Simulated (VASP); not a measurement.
# Cu (Fm-3m) in VASP: a series of runs

Runs on Cu. Level: PBE. Tasks: relaxation of cell and atoms.

All numbers are computed with VASP 6.6.1; they aren't measurements. Logs are shortened: lines on timing, memory, paths and dates and some standing lists are left out, and cuts for length are marked.

### 1 The cell of the first run

The structure is cubic, space group Fm-3m (No. 225). The conventional cell has a = 3.636 Å, b = 3.636 Å, c = 3.636 Å, α = 90.00°, β = 90.00°, γ = 90.00°. Within 3.4 Å of Cu (site symmetry m-3m) lie 12 Cu at 2.57 Å.

The cell was generated, and may not be a known phase.

### 2 Relaxation of cell and atoms, PBE

Contents of INCAR:

```
ALGO = Normal
EDIFF = 1E-6
EDIFFG = -0.01
ENCUT = 600
GGA = PE
IBRION = 2
ISIF = 3
ISMEAR = 0
LASPH = T
LCHARG = F
LREAL = F
LWAVE = F
NELM = 60
NSW = 100
PREC = Accurate
SIGMA = 0.1
```

Contents of KPOINTS:

```
k-points
0
Gamma
  26 26 26
```

Contents of POSCAR:

```
Cu
1.0
    0.0000000000      1.8180410103      1.8180410103
    1.8180410103      0.0000000000      1.8180410103
    1.8180410103      1.8180410103      0.0000000000
Cu
1
Direct
    0.0000000000      0.0000000000      0.0000000000
```

Potentials or basis: VASP PAW PBE potentials, release 64 (Cu).

Started as:

```console
cat potpaw_PBE.64/Cu/POTCAR > POTCAR
mpirun -np 1 vasp_std > vasp.out
```

OUTCAR:

```text
EDIFF = 1E-6
   EDIFFG = -0.01
   ENCUT = 600
   GGA = PE
   IBRION = 2
   ISIF = 3
   ISMEAR = 0
   LASPH = T
   LREAL = F
   NELM = 60
   NSW = 100
   PREC = Accurate

 ion  position               nearest neighbor table
   1  0.000  0.000  0.000-

  LATTYP: Found a face centered cubic cell.
 ALAT       =     3.6360820206

  Lattice vectors:

 A1 = (   0.0000000000,   1.8180410103,   1.8180410103)
 A2 = (   1.8180410103,   0.0000000000,   1.8180410103)
 A3 = (   1.8180410103,   1.8180410103,   0.0000000000)

Analysis of symmetry for initial positions (statically):
=====================================================================
 Subroutine PRICEL returns:
 Original cell was already a primitive cell.

 Routine SETGRP: Setting up the symmetry group for a
 face centered cubic supercell.

 Subroutine GETGRP returns: Found 48 space group operations
 (whereof 48 operations were pure point group operations)
 out of a pool of 48 trial point group operations.

The static configuration has the point symmetry O_h .

Analysis of symmetry for dynamics (positions and initial velocities):
=====================================================================
 Subroutine PRICEL returns:
 Original cell was already a primitive cell.

 Routine SETGRP: Setting up the symmetry group for a
 face centered cubic supercell.

 Subroutine GETGRP returns: Found 48 space group operations
 (whereof 48 operations were pure point group operations)
 out of a pool of 48 trial point group operations.

The dynamic configuration has the point symmetry O_h .

 Subroutine INISYM returns: Found 48 space group operations
 (whereof 48 operations are pure point group operations),
 and found     1 'primitive' translations

----------------------------------------------------------------------------------------

                                     Primitive cell

  volume of cell :      12.0182

  direct lattice vectors                    reciprocal lattice vectors
     0.000000000  1.818041010  1.818041010    -0.275021299  0.275021299  0.275021299
     1.818041010  0.000000000  1.818041010     0.275021299 -0.275021299  0.275021299
     1.818041010  1.818041010  0.000000000     0.275021299  0.275021299 -0.275021299

  length of vectors
     2.571098254  2.571098254  2.571098254     0.476350863  0.476350863  0.476350863

  position of ions in fractional coordinates (direct lattice)
     0.000000000  0.000000000  0.000000000

  ion indices of the primitive-cell ions
   primitive index   ion index
                 1           1

----------------------------------------------------------------------------------------

 KPOINTS: k-points

Automatic generation of k-mesh.
 Grid dimensions read from file:
 generate k-points for:   26   26   26

 Generating k-lattice:

  Cartesian coordinates                     Fractional coordinates (reciprocal lattice)
    -0.010577742  0.010577742  0.010577742     0.038461538  0.000000000  0.000000000
     0.010577742 -0.010577742  0.010577742     0.000000000  0.038461538  0.000000000
     0.010577742  0.010577742 -0.010577742     0.000000000  0.000000000  0.038461538

  Length of vectors
     0.018321187  0.018321187  0.018321187

  Shift w.r.t. Gamma in fractional coordinates (k-lattice)
     0.000000000  0.000000000  0.000000000

 Subroutine IBZKPT returns following result:
 ===========================================

 Found    511 irreducible k-points:

 Following reciprocal coordinates:
            Coordinates               Weight
  0.000000  0.000000  0.000000      1.000000
  0.038462  0.000000  0.000000      8.000000
  0.076923  0.000000  0.000000      8.000000
  0.115385  0.000000  0.000000      8.000000
  0.153846  0.000000  0.000000      8.000000
  0.192308  0.000000  0.000000      8.000000
[... 16 lines left out ...]
  0.346154  0.038462  0.000000     24.000000
  0.384615  0.038462  0.000000     24.000000
 [... further k-points ...]
   k-points           NKPTS =    511   k-points in BZ     NKDIM =    511   number of bands    NBANDS=      9
   number of dos      NEDOS =    301   number of ions     NIONS =      1
   total plane-waves  NPLWV =  13824
   dimension x,y,z NGX =    24 NGY =   24 NGZ =   24
   dimension x,y,z NGXF=    48 NGYF=   48 NGZF=   48
   ions per type =               1
   NGX,Y,Z   is equivalent  to a cutoff of  15.52, 15.52, 15.52 a.u.
   NGXF,Y,Z  is equivalent  to a cutoff of  31.04, 31.04, 31.04 a.u.
 SYSTEM =  unknown system
   PREC   = accura    normal or accurate (medium, high low for compatibility)
   ISTART =      0    job   : 0-new  1-cont  2-samecut
   ICHARG =      2    charge: 1-file 2-atom 10-const
   ISPIN  =      1    spin polarized calculation?
   LNONCOLLINEAR =      F non collinear calculations
   LSORBIT =      F    spin-orbit coupling
   LASPH  =      T    aspherical Exc in radial PAW
   ENCUT  =  600.0 eV  44.10 Ry    6.64 a.u.   5.14  5.14  5.14*2*pi/ulx,y,z
   NELM   =     60;   NELMIN=  2; NELMDL= -5     # of ELM steps
   EDIFF  = 0.1E-05   stopping-criterion for ELM
   LREAL  =      F    real-space projection
   EDIFFG = -.1E-01   stopping-criterion for IOM
   NSW    =    100    number of steps for IOM
   IBRION =      2    ionic relax: 0-MD 1-quasi-New 2-CG
   NFREE  =      1    steps in history (QN), initial steepest desc. (CG)
   ISIF   =      3    stress and relaxation
   ISYM   =      2    0-nonsym 1-usesym 2-fastsym
   POTIM  = 0.5000    time-step for ionic-motion
   TEBEG  =    0.0;   TEEND  =   0.0 temperature during run
   PSTRESS=    0.0 pullay stress
   NELECT =      11.0000    total number of electrons
   NUPDOWN=      -1.0000    fix difference up-down
   EMIN   =  10.00;   EMAX   =-10.00  energy-range for DOS
   EFERMI =   0.00;   METHOD = LEGACY
   ISMEAR =     0;   SIGMA  =   0.10  broadening in eV -4-tet -1-fermi 0-gaus
   EFERMI_NEDOS =   21; number of points for ismear=-14 and -15
   IALGO  =     38    algorithm
   IMIX   =      4    mixing-type and parameters
     AMIX     =   0.40;   BMIX     =  1.00
     AMIX_MAG =   1.60;   BMIX_MAG =  1.00
  volume/ion in A,a.u.               =      12.02        81.10
  Fermi-wavevector in a.u.,A,eV,Ry     =   1.589493  3.003707 34.374972  2.526489
  Thomas-Fermi vector in A             =   2.688334
   LORBIT       =      0    0 simple, 1 ext, 2 COOP (PROOUT), +10 PAW based schemes
   GGA     = PE    functional components
   LHFCALC =     F    Hartree Fock is set to
   AEXX    =    0.0000 exact exchange contribution
   IVDW    =     0    specifies the selected vdW correction
   LEPSILON=     F    determine dielectric tensor
   LRPA    =     F    only Hartree local field effects (RPA)
 conjugate gradient relaxation of ions
 non-spin polarized calculation
 Gauss-broadening in eV      SIGMA  =   0.10
  energy-cutoff  :      600.00
  volume of cell :       12.02
 maximum number of plane-waves:       415
 NGX is ok and might be reduce to    24

 number of electron      10.9999998 magnetization

 Free energy of the ion-electron system (eV)
  ---------------------------------------------------
  ext. energy  EPLUGINS =         0.00000000
  ---------------------------------------------------
  free energy    TOTEN  =        -3.72930484 eV

  energy without entropy =       -3.72798588  energy(sigma->0) =       -3.72864536

 E-fermi :   7.3915     XC(G=0): -12.6248

 val. band max:        7.3621393703   @ k =   0.5000   0.3462   0.1538
 cond. band min:       7.3928751496   @ k =   0.4615   0.3846   0.0385
 fundamental gap:      0.0307357792
 Fermi energy:         7.3915101387

 k-point     1 :       0.0000    0.0000    0.0000
  band No.  band energies     occupation
      1      -1.8479      2.00000
      2       4.3976      2.00000
      3       4.3976      2.00000
      4       4.3976      2.00000
      5       5.1975      2.00000
      6       5.1975      2.00000
      7      29.8252      0.00000
      8      32.3347      0.00000
      9      32.3347      0.00000

 k-point     2 :       0.0385    0.0000    0.0000
  band No.  band energies     occupation
      1      -1.7946      2.00000
      2       4.3863      2.00000
      3       4.4078      2.00000
      4       4.4078      2.00000
      5       5.1934      2.00000
      6       5.1934      2.00000
      7      29.5574      0.00000
      8      31.4490      0.00000
      9      32.1429      0.00000

 k-point     3 :       0.0769    0.0000    0.0000
  band No.  band energies     occupation
      1      -1.6354      2.00000
      2       4.3540      2.00000
      3       4.4364      2.00000
      4       4.4364      2.00000
      5       5.1828      2.00000
      6       5.1828      2.00000
      7      28.3443      0.00000
      8      30.6937      0.00000
      9      31.7219      0.00000

 k-point     4 :       0.1154    0.0000    0.0000
  band No.  band energies     occupation
      1      -1.3729      2.00000
      2       4.3053      2.00000
      3       4.4775      2.00000
      4       4.4775      2.00000
      5       5.1714      2.00000
      6       5.1714      2.00000
      7      26.4812      0.00000
      8      30.4523      0.00000
      9      31.2523      0.00000
[... 205 lines left out ...]
 k-point    22 :       0.3077    0.0385    0.0000
  band No.  band energies     occupation
      1       0.9757      2.00000
      2       4.1854      2.00000
      3       4.5063      2.00000
      4       4.5336      2.00000
      5       5.3562      2.00000
      6       5.4502      2.00000
      7      17.6048      0.00000
      8      28.4679      0.00000
      9      28.7842      0.00000

 k-point    23 :       0.3462    0.0385    0.0000
  band No.  band energies     occupation
      1       1.5233      2.00000
      2       4.3553      2.00000
      3       4.4610      2.00000
      4       4.4957      2.00000
      5       5.4896      2.00000
      6       5.5449      2.00000
      7      15.9039      0.00000
      8      28.3339      0.00000
      9      28.5585      0.00000

 k-point    24 :       0.3846    0.0385    0.0000
  band No.  band energies     occupation
      1       1.9539      2.00000
      2       4.4174      2.00000
      3       4.4564      2.00000
      4       4.6859      2.00000
      5       5.6312      2.00000
      6       5.6473      2.00000
      7      14.3227      0.00000
      8      28.2872      0.00000
      9      28.3596      0.00000

 [... further k-points ...]
[... 5 lines left out ...]
  --------------------------------------------------------------------------------------
  -------------------------------------------------------------------------------------
  Total       -0.0048830     -0.0048830     -0.0048830     -0.0000000     -0.0000000      0.0000000
  in kB       -0.6509588     -0.6509588     -0.6509588     -0.0000000     -0.0000000      0.0000000
  external PRESSURE =      -0.6509588 kB  Pullay stress =       0.0000000 kB

 VOLUME and BASIS-vectors are now :
 -----------------------------------------------------------------------------
  energy-cutoff  :      600.00
  volume of cell :       12.02
      direct lattice vectors                 reciprocal lattice vectors
     0.000000000  1.818041010  1.818041010    -0.275021299  0.275021299  0.275021299
     1.818041010  0.000000000  1.818041010     0.275021299 -0.275021299  0.275021299
     1.818041010  1.818041010  0.000000000     0.275021299  0.275021299 -0.275021299

 POSITION                                       TOTAL-FORCE (eV/Angst)
 -----------------------------------------------------------------------------------
      0.00000      0.00000      0.00000         0.000000      0.000000      0.000000
 -----------------------------------------------------------------------------------
    total drift:                               -0.000000      0.000000      0.000000

  FREE ENERGIE OF THE ION-ELECTRON SYSTEM (eV)
  ---------------------------------------------------
  free  energy   TOTEN  =        -3.7293048416 eV

  energy  without entropy=       -3.7279858825  energy(sigma->0) =       -3.72864536

 reached required accuracy - stopping structural energy minimisation
```

Run time: 28 s. Hardware: 1 thread of Intel Xeon Platinum 8488C (Sapphire Rapids), shared host; peak memory 0.2 GiB.

Results:

```yaml
Free_energy: -3.7293 eV
Pressure_after_relaxing: -0.1 GPa
Band_gap_on_the_k_mesh: zero (an odd number of electrons rules out a gap without spin polarisation)
```

Final structure:
```
Cu
1.0
     0.00000    1.81804    1.81804
     1.81804    0.00000    1.81804
     1.81804    1.81804    0.00000
Cu
1
Cartesian
  0.0000 0.0000 0.0000
```

### 3 Relaxation of cell and atoms, PBE

This run uses another cell than the first one, of 11.95 Å³/atom.

Contents of INCAR:

```
PREC = Accurate
ENCUT = 600
EDIFF = 1E-6
ISMEAR = -1
SIGMA = 0.15
LREAL = F
LASPH = T
NELM = 60
ALGO = Fast
ISIF = 3
LWAVE = F
LCHARG = F
GGA = PE
IBRION = 2
NSW = 80
EDIFFG = -0.001
```

Contents of KPOINTS:

```
regular mesh
0
Gamma
  28 28 28
```

Contents of POSCAR:

```
Cu
1.0
    0.0000000000      1.8148374956      1.8148374956
    1.8148374956      0.0000000000      1.8148374956
    1.8148374956      1.8148374956      0.0000000000
Cu
1
Direct
    0.0000000000      0.0000000000      0.0000000000
```

Potentials or basis: VASP PAW PBE potentials, release 64 (Cu).

Started as:

```console
cat potpaw_PBE.64/Cu/POTCAR > POTCAR
mpirun -np 1 vasp_std > vasp.out
```

Wall time 3.2 min (1 thread of Intel Xeon Platinum 8488C (Sapphire Rapids), shared host); peak memory 0.23 GiB.

The run converged. Its results:

```yaml
Free_energy: -3.7391 eV
Relaxed_volume: 12.02 Å³/atom
Relaxed_cell: a = 2.571 Å, b = 2.571 Å, c = 2.571 Å, α = 60.00°, β = 60.00°, γ = 60.00°
Space_group_after_relaxing_to_0.1_Å: Fm-3m (No. 225)
Energy_gained_by_relaxing: 0.1 meV/atom
Ionic_steps: 10
Pressure_after_relaxing: 0.0 GPa
Band_gap_on_the_k_mesh: zero (an odd number of electrons rules out a gap without spin polarisation)
```

The path:
| step | energy change (eV) | largest force (eV/Å) | pressure (GPa) | volume (Å³) |
| --- | --- | --- | --- | --- |
| 1 | 0.0000 | 0.0000 | 0.90 | 11.95 |
| 2 | 0.0000 | 0.0000 | -0.91 | 12.07 |
| 3 | -0.0001 | 0.0000 | 0.11 | 12.01 |
| 4 | -0.0001 | 0.0000 | -0.02 | 12.02 |
| 5 | -0.0001 | 0.0000 | 0.17 | 12.02 |
| 6 | -0.0001 | 0.0000 | -0.67 | 12.02 |
| 7 | -0.0001 | 0.0000 | 0.40 | 12.02 |
| 8 | -0.0001 | 0.0000 | 0.03 | 12.02 |
| 9 | -0.0001 | 0.0000 | -0.08 | 12.02 |
| 10 | -0.0001 | 0.0000 | -0.01 | 12.02 |

Final structure:
```
Cu
1.0
     0.00000    1.81804    1.81804
     1.81804    0.00000    1.81804
     1.81804    1.81804    0.00000
Cu
1
Direct
  0.00000 0.00000 0.00000
```

Levels at points of the mesh, in eV from the Fermi level:
| k point | band 3 | band 4 | band 5 | band 6 | band 7 | band 8 | band 9 |
| --- | --- | --- | --- | --- | --- | --- | --- |
| (0.00, 0.00, 0.00) | -3.00 | -3.00 | -2.20 | -2.20 | 22.43 | 24.94 | 24.94 |
| (0.50, 0.00, 0.00) | -3.03 | -1.65 | -1.65 | -0.97 | 3.65 | 20.94 | 21.78 |
| (0.50, 0.50, 0.00) | -1.66 | -1.51 | -1.51 | 1.49 | 6.97 | 12.93 | 12.93 |

The gap in the log of VASP goes by the Fermi energy; the results here count the filled bands.